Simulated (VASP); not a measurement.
CmSe: single point with PBE+U

CmSe:

```xyz
2
Lattice="3.9610 0.0000 0.0000 -1.9805 3.4303 0.0000 0.0000 0.0000 3.9419" Properties=species:S:1:pos:R:3 pbc="T T T"
Cm    0.0000    0.0000    0.0000
Se    1.9805    1.1434    1.9709
```

```
Program                : VASP 6.6.1
Task                   : single point
Functional             : PBE
Potentials or basis    : VASP PAW PBE potentials, release 64 (Cm, Se)
Cutoff                 : 520 eV
k mesh                 : 8 × 8 × 6
Occupations            : gaussian, width 0.05 eV
Spin                   : collinear spin
Starting moments       : [7.87, 0.0] μB
Hubbard terms          : Cm f U = 7.0 eV
Dipole correction      : no
Further INCAR settings : ALGO = Normal; EDIFF = 1e-06; NBANDS = 23
```

* Pressure: 0.0 GPa
* Net moment: 7.96 μB per cell
* Site moments: Cm +7.32; Se -0.07 μB
* Valence electrons inside the program's atomic spheres: Cm 16.15; Se 3.90

Levels at points of the mesh, in eV from the Fermi level:
Spin up:
| k point | band 12 | band 13 | band 14 | band 15 | band 16 | band 17 | band 18 | band 19 | band 20 | band 21 |
| --- | --- | --- | --- | --- | --- | --- | --- | --- | --- | --- |
| (0.00, 0.00, 0.00) | -6.97 | -2.97 | -2.97 | -2.38 | -2.26 | -0.02 | 2.83 | 2.83 | 3.03 | 3.03 |
| (0.50, 0.00, 0.00) | -7.01 | -5.87 | -3.49 | -2.45 | -1.52 | 2.24 | 2.85 | 3.59 | 3.70 | 4.03 |
| (0.00, 0.00, 0.50) | -6.97 | -6.50 | -2.47 | -2.47 | 0.49 | 0.49 | 2.11 | 2.45 | 2.45 | 3.94 |
| (0.50, 0.00, 0.50) | -7.02 | -4.98 | -4.46 | -3.74 | -0.53 | 2.55 | 3.83 | 4.03 | 4.59 | 5.65 |
Spin down:
```csv
k point,band 5,band 6,band 7,band 8,band 9,band 10,band 11,band 12
"(0.00, 0.00, 0.00)",-14.25,-2.72,-2.72,-2.50,-0.55,0.90,3.20,3.20
"(0.50, 0.00, 0.00)",-13.26,-5.49,-3.40,-2.60,-0.01,3.14,3.30,3.48
"(0.00, 0.00, 0.50)",-13.10,-6.04,-2.60,-2.60,2.16,2.16,2.85,2.95
"(0.50, 0.00, 0.50)",-13.45,-4.51,-4.24,-3.54,1.30,2.77,3.56,3.73
```

Eigenvalues of the final occupation matrices:
```
    site  spin  trace                         eigenvalues
site 1 f     1   6.98  0.99 1.00 1.00 1.00 1.00 1.00 1.00
site 1 f     2   0.03  0.00 0.00 0.00 0.00 0.00 0.01 0.01
```

It took 54 s on 1 thread of Intel(R) Xeon(R) 6975P-C (Granite Rapids), on a shared host, peak memory 0.26 GiB.

Caveat: the magnetic or orbital state may not be the lowest; spin-orbit coupling is left out, which moves the levels of the heavy elements.
